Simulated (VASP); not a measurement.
# BiTe (R3m) in VASP: single point with PBEsol

Aim: the single point of BiTe with PBEsol.

All numbers are computed with VASP 6.6.1; they aren't measurements. Logs are shortened: lines on timing, memory, paths and dates and some standing lists are left out, and cuts for length are marked.

## (1) The cell of the first run

It takes space group R3m (No. 160, trigonal). The conventional cell has a = 4.845 Å, b = 4.845 Å, c = 9.952 Å, α = 90.00°, β = 90.00°, γ = 120.00°. Bi (site symmetry 3m) has 6 Te at 3.11 to 3.42 Å within 4.1 Å. Within 4.1 Å of Te (site symmetry 3m) lie 6 Bi at 3.11 to 3.42 Å.

## (2) Single point, PBEsol (atom 2 (Te) moved by (+0.000, -0.300) A along [1 1 0] and z)

Input file INCAR:

```
ALGO = Normal ; EDIFF = 1E-6
ENCUT = 500 ; GGA = PS
GGA_COMPAT = False ; ISIF = 2
ISMEAR = 0 ; LASPH = True
LCHARG = False ; LREAL = False
LWAVE = False ; NBANDS = 18
NELM = 120 ; PREC = Accurate
SIGMA = 0.15
```

Input file KPOINTS:

```
k-points
0
Gamma
  12 12 12
```

Input file POSCAR:

```
BiTe
1.0
    2.4227077728      1.3987509848      3.3172919545
   -2.4227077728      1.3987509848      3.3172919545
    0.0000000000     -2.7975019696      3.3172919545
Bi Te
1 1
Direct
    0.5000000000      0.5000000000      0.5000000000
   -0.0301450705     -0.0301450705     -0.0301450705
```

Potentials or basis: VASP PAW PBE potentials, release 64 (Bi_d, Te).

Launch:

```bash
cat potpaw_PBE.64/Bi_d/POTCAR potpaw_PBE.64/Te/POTCAR > POTCAR
mpirun -np 1 vasp_std > vasp.out
```

OUTCAR:

```text
EDIFF = 1E-6
   ENCUT = 500
   GGA = PS
   ISIF = 2
   ISMEAR = 0
   LASPH = True
   LREAL = False
   NELM = 120
   PREC = Accurate

 ion  position               nearest neighbor table
   1  0.500  0.500  0.500-   2 3.11   2 3.11   2 3.11   2 3.42   2 3.42   2 3.42
   2  0.970  0.970  0.970-   1 3.11   1 3.11   1 3.11   1 3.42   1 3.42   1 3.42

  LATTYP: Found a trigonal (rhomboedric) cell.
 ALAT       =     4.3394058558
 COS(alpha) =     0.3765932224

  Lattice vectors:

 A1 = (   2.4227077728,   1.3987509848,   3.3172919545)
 A2 = (  -2.4227077728,   1.3987509848,   3.3172919545)
 A3 = (   0.0000000000,  -2.7975019696,   3.3172919545)

Analysis of symmetry for initial positions (statically):
=====================================================================
 Subroutine PRICEL returns:
 Original cell was already a primitive cell.

 Routine SETGRP: Setting up the symmetry group for a
 trigonal (rhombohedral) supercell.

 Subroutine GETGRP returns: Found  6 space group operations
 (whereof  6 operations were pure point group operations)
 out of a pool of 12 trial point group operations.

The static configuration has the point symmetry C_3v.

Analysis of symmetry for dynamics (positions and initial velocities):
=====================================================================
 Subroutine PRICEL returns:
 Original cell was already a primitive cell.

 Routine SETGRP: Setting up the symmetry group for a
 trigonal (rhombohedral) supercell.

 Subroutine GETGRP returns: Found  6 space group operations
 (whereof  6 operations were pure point group operations)
 out of a pool of 12 trial point group operations.

The dynamic configuration has the point symmetry C_3v.

 Subroutine INISYM returns: Found  6 space group operations
 (whereof  6 operations are pure point group operations),
 and found     1 'primitive' translations

----------------------------------------------------------------------------------------

                                     Primitive cell

  volume of cell :      67.4491

  direct lattice vectors                    reciprocal lattice vectors
     2.422707773  1.398750985  3.317291954     0.206380648  0.119153923  0.100483568
    -2.422707773  1.398750985  3.317291954    -0.206380648  0.119153923  0.100483568
     0.000000000 -2.797501970  3.317291954     0.000000000 -0.238307845  0.100483568

  length of vectors
     4.339405856  4.339405856  4.339405856     0.258626326  0.258626326  0.258626326

  position of ions in fractional coordinates (direct lattice)
     0.500000000  0.500000000  0.500000000
     0.969854930  0.969854930  0.969854930

  ion indices of the primitive-cell ions
   primitive index   ion index
                 1           1
                 2           2

----------------------------------------------------------------------------------------

 KPOINTS: k-points

Automatic generation of k-mesh.
 Grid dimensions read from file:
 generate k-points for:   12   12   12

 Generating k-lattice:

  Cartesian coordinates                     Fractional coordinates (reciprocal lattice)
     0.017198387  0.009929494  0.008373631     0.083333333 -0.000000000  0.000000000
    -0.017198387  0.009929494  0.008373631    -0.000000000  0.083333333  0.000000000
     0.000000000 -0.019858987  0.008373631     0.000000000  0.000000000  0.083333333

  Length of vectors
     0.021552194  0.021552194  0.021552194

  Shift w.r.t. Gamma in fractional coordinates (k-lattice)
     0.000000000  0.000000000  0.000000000

 Subroutine IBZKPT returns following result:
 ===========================================

 Found    189 irreducible k-points:

 Following reciprocal coordinates:
            Coordinates               Weight
  0.000000  0.000000  0.000000      1.000000
  0.083333 -0.000000  0.000000      6.000000
  0.166667 -0.000000  0.000000      6.000000
  0.250000 -0.000000  0.000000      6.000000
  0.333333 -0.000000  0.000000      6.000000
  0.416667 -0.000000  0.000000      6.000000
[... 16 lines left out ...]
  0.500000  0.166667 -0.000000     12.000000
 -0.416667  0.166667 -0.000000     12.000000
 [... further k-points ...]
   k-points           NKPTS =    189   k-points in BZ     NKDIM =    189   number of bands    NBANDS=     18
   number of dos      NEDOS =    301   number of ions     NIONS =      2
   total plane-waves  NPLWV =  32768
   dimension x,y,z NGX =    32 NGY =   32 NGZ =   32
   dimension x,y,z NGXF=    64 NGYF=   64 NGZF=   64
   ions per type =               1   1
   NGX,Y,Z   is equivalent  to a cutoff of  12.26, 12.26, 12.26 a.u.
   NGXF,Y,Z  is equivalent  to a cutoff of  24.52, 24.52, 24.52 a.u.
 SYSTEM =  unknown system
   PREC   = accura    normal or accurate (medium, high low for compatibility)
   ISTART =      0    job   : 0-new  1-cont  2-samecut
   ICHARG =      2    charge: 1-file 2-atom 10-const
   ISPIN  =      1    spin polarized calculation?
   LNONCOLLINEAR =      F non collinear calculations
   LSORBIT =      F    spin-orbit coupling
   LASPH  =      T    aspherical Exc in radial PAW
   ENCUT  =  500.0 eV  36.75 Ry    6.06 a.u.   7.91  7.91  7.91*2*pi/ulx,y,z
   NELM   =    120;   NELMIN=  2; NELMDL= -5     # of ELM steps
   EDIFF  = 0.1E-05   stopping-criterion for ELM
   LREAL  =      F    real-space projection
   EDIFFG = 0.1E-04   stopping-criterion for IOM
   NSW    =      0    number of steps for IOM
   IBRION =     -1    ionic relax: 0-MD 1-quasi-New 2-CG
   NFREE  =      0    steps in history (QN), initial steepest desc. (CG)
   ISIF   =      2    stress and relaxation
   ISYM   =      2    0-nonsym 1-usesym 2-fastsym
   POTIM  = 0.5000    time-step for ionic-motion
   TEBEG  =    0.0;   TEEND  =   0.0 temperature during run
   PSTRESS=    0.0 pullay stress
   NELECT =      21.0000    total number of electrons
   NUPDOWN=      -1.0000    fix difference up-down
   EMIN   =  10.00;   EMAX   =-10.00  energy-range for DOS
   EFERMI =   0.00;   METHOD = LEGACY
   ISMEAR =     0;   SIGMA  =   0.15  broadening in eV -4-tet -1-fermi 0-gaus
   EFERMI_NEDOS =   21; number of points for ismear=-14 and -15
   IALGO  =     38    algorithm
   IMIX   =      4    mixing-type and parameters
     AMIX     =   0.40;   BMIX     =  1.00
     AMIX_MAG =   1.60;   BMIX_MAG =  1.00
  volume/ion in A,a.u.               =      33.72       227.58
  Fermi-wavevector in a.u.,A,eV,Ry     =   1.109573  2.096789 16.750837  1.231152
  Thomas-Fermi vector in A             =   2.246114
   LORBIT       =      0    0 simple, 1 ext, 2 COOP (PROOUT), +10 PAW based schemes
   GGA     = PS    functional components
   LHFCALC =     F    Hartree Fock is set to
   AEXX    =    0.0000 exact exchange contribution
   IVDW    =     0    specifies the selected vdW correction
   LEPSILON=     F    determine dielectric tensor
   LRPA    =     F    only Hartree local field effects (RPA)
 non-spin polarized calculation
 Gauss-broadening in eV      SIGMA  =   0.15
  energy-cutoff  :      500.00
  volume of cell :       67.45
 maximum number of plane-waves:      1737
   NGX = 15   NGY = 15   NGZ = 15

 number of electron      20.9999996 magnetization

 Free energy of the ion-electron system (eV)
  ---------------------------------------------------
  ext. energy  EPLUGINS =         0.00000000
  ---------------------------------------------------
  free energy    TOTEN  =        -7.93498661 eV

  energy without entropy =       -7.92063474  energy(sigma->0) =       -7.92781068

 E-fermi :   6.5756     XC(G=0):  -9.6235

 val. band max:        6.5634546819   @ k =  -0.2500   0.0833  -0.0000
 cond. band min:       6.6092471601   @ k =   0.5000   0.4167   0.4167
 fundamental gap:      0.0457924782
 Fermi energy:         6.5756253695

 k-point     1 :       0.0000    0.0000    0.0000
  band No.  band energies     occupation
      1     -16.6117      2.00000
      2     -16.6117      2.00000
      3     -16.5908      2.00000
      4     -16.5908      2.00000
      5     -16.5731      2.00000
      6      -7.0364      2.00000
[... 10 lines left out ...]
     17      13.1768      0.00000
     18      13.4639      0.00000

 k-point     2 :       0.0833   -0.0000    0.0000
  band No.  band energies     occupation
      1     -16.6118      2.00000
      2     -16.6116      2.00000
      3     -16.5911      2.00000
      4     -16.5902      2.00000
      5     -16.5730      2.00000
      6      -6.9770      2.00000
[... 10 lines left out ...]
     17      13.0418      0.00000
     18      13.6923      0.00000

 k-point     3 :       0.1667   -0.0000    0.0000
  band No.  band energies     occupation
      1     -16.6120      2.00000
      2     -16.6113      2.00000
      3     -16.5919      2.00000
      4     -16.5887      2.00000
      5     -16.5725      2.00000
      6      -6.8000      2.00000
[... 10 lines left out ...]
     17      13.9106      0.00000
     18      14.3911      0.00000

 k-point     4 :       0.2500   -0.0000    0.0000
  band No.  band energies     occupation
      1     -16.6124      2.00000
      2     -16.6110      2.00000
      3     -16.5929      2.00000
      4     -16.5868      2.00000
      5     -16.5716      2.00000
      6      -6.5090      2.00000
[... 10 lines left out ...]
     17      14.8535      0.00000
     18      15.4593      0.00000

 k-point     5 :       0.3333   -0.0000    0.0000
  band No.  band energies     occupation
      1     -16.6128      2.00000
      2     -16.6108      2.00000
      3     -16.5938      2.00000
      4     -16.5852      2.00000
      5     -16.5703      2.00000
      6      -6.1119      2.00000
[... 10 lines left out ...]
     17      15.2072      0.00000
     18      16.1198      0.00000

 k-point     6 :       0.4167   -0.0000    0.0000
  band No.  band energies     occupation
      1     -16.6131      2.00000
      2     -16.6107      2.00000
      3     -16.5943      2.00000
      4     -16.5842      2.00000
      5     -16.5692      2.00000
      6      -5.6285      2.00000
[... 10 lines left out ...]
     17      15.0104      0.00000
     18      16.0655      0.00000

 k-point     7 :       0.5000   -0.0000    0.0000
  band No.  band energies     occupation
      1     -16.6133      2.00000
      2     -16.6108      2.00000
      3     -16.5945      2.00000
      4     -16.5839      2.00000
      5     -16.5687      2.00000
      6      -5.2374      2.00000
[... 10 lines left out ...]
     17      14.3026      0.00000
     18      17.0273      0.00000

 k-point     8 :       0.0833    0.0833    0.0000
  band No.  band energies     occupation
      1     -16.6122      2.00000
      2     -16.6115      2.00000
      3     -16.5910      2.00000
      4     -16.5898      2.00000
      5     -16.5730      2.00000
      6      -6.9533      2.00000
[... 10 lines left out ...]
     17      12.8768      0.00000
     18      13.5551      0.00000
[... 229 lines left out ...]
     17      13.2554      0.00000
     18      13.8229      0.00000

 k-point    20 :       0.2500    0.1667    0.0000
  band No.  band energies     occupation
      1     -16.6143      2.00000
      2     -16.6104      2.00000
      3     -16.5920      2.00000
      4     -16.5849      2.00000
      5     -16.5721      2.00000
      6      -6.4960      2.00000
[... 10 lines left out ...]
     17      13.7203      0.00000
     18      14.3901      0.00000

 k-point    21 :       0.3333    0.1667    0.0000
  band No.  band energies     occupation
      1     -16.6149      2.00000
      2     -16.6103      2.00000
      3     -16.5926      2.00000
      4     -16.5832      2.00000
      5     -16.5710      2.00000
      6      -6.1778      2.00000
[... 10 lines left out ...]
     17      14.7410      0.00000
     18      15.4670      0.00000

 k-point    22 :       0.4167    0.1667    0.0000
  band No.  band energies     occupation
      1     -16.6149      2.00000
      2     -16.6106      2.00000
      3     -16.5930      2.00000
      4     -16.5824      2.00000
      5     -16.5698      2.00000
      6      -5.7685      2.00000
[... 10 lines left out ...]
     17      15.9689      0.00000
     18      16.1617      0.00000

 k-point    23 :       0.5000    0.1667   -0.0000
  band No.  band energies     occupation
      1     -16.6145      2.00000
      2     -16.6109      2.00000
      3     -16.5931      2.00000
      4     -16.5824      2.00000
      5     -16.5692      2.00000
      6      -5.3023      2.00000
[... 10 lines left out ...]
     17      16.2070      0.00000
     18      17.0715      0.00000

 k-point    24 :      -0.4167    0.1667   -0.0000
  band No.  band energies     occupation
      1     -16.6139      2.00000
      2     -16.6110      2.00000
      3     -16.5930      2.00000
      4     -16.5830      2.00000
      5     -16.5694      2.00000
      6      -5.1666      2.00000
[... 10 lines left out ...]
     17      15.5511      0.00000
     18      16.1276      0.00000

 [... further k-points ...]

------------------------ aborting loop because EDIFF is reached ----------------------------------------

  FORCE on cell =-STRESS in cart. coord.  units (eV):
  Direction    XX          YY          ZZ          XY          YZ          ZX
  --------------------------------------------------------------------------------------
  -------------------------------------------------------------------------------------
  Total       -0.6134621     -0.6134621     -0.7720719      0.0000000     -0.0000000     -0.0000000
  in kB      -14.5720919    -14.5720919    -18.3396892      0.0000000     -0.0000000     -0.0000000
  external PRESSURE =     -15.8279576 kB  Pullay stress =       0.0000000 kB

 VOLUME and BASIS-vectors are now :
 -----------------------------------------------------------------------------
  energy-cutoff  :      500.00
  volume of cell :       67.45
      direct lattice vectors                 reciprocal lattice vectors
     2.422707773  1.398750985  3.317291954     0.206380648  0.119153923  0.100483568
    -2.422707773  1.398750985  3.317291954    -0.206380648  0.119153923  0.100483568
     0.000000000 -2.797501970  3.317291954     0.000000000 -0.238307845  0.100483568

 POSITION                                       TOTAL-FORCE (eV/Angst)
 -----------------------------------------------------------------------------------
      0.00000      0.00000      4.97594         0.000000      0.000000     -0.388969
      0.00000      0.00000      9.65188         0.000000     -0.000000      0.388969
 -----------------------------------------------------------------------------------
    total drift:                               -0.000000     -0.000000     -0.000432

  FREE ENERGIE OF THE ION-ELECTRON SYSTEM (eV)
  ---------------------------------------------------
  free  energy   TOTEN  =        -7.9349866137 eV

  energy  without entropy=       -7.9206347389  energy(sigma->0) =       -7.92781068
```

Run time: 1.8 min. Hardware: 1 thread of Intel Xeon 8481C, shared host; peak memory 0.34 GiB.

What came out:

| Property | Result |
| --- | --- |
| Free energy | -7.9350 eV |
| Pressure | -1.6 GPa |
| Largest force | 0.389 eV/Å |
| Band gap on the k mesh | zero (an odd number of electrons rules out a gap without spin polarisation) |

Forces in eV/Å, atoms in the order of the input:
```
Bi   0.000  0.000 -0.389
Te   0.000  0.000  0.389
```

Stress tensor (GPa, compression positive):
```
-1.46  0.00  0.00
 0.00 -1.46  0.00
 0.00  0.00 -1.83
```

Caveat: the cell differs from its parent crystal (atom 2 (Te) moved by (+0.000, -0.300) A along [1 1 0] and z); the PAW data sets were made with another functional, which shifts forces and pressure a little; spin-orbit coupling is left out, which moves the levels of the heavy elements; an odd number of electrons without spin polarisation forces a metal; a magnetic or distorted state may lie lower.

The gap in the log of VASP goes by the Fermi energy; the results here count the filled bands.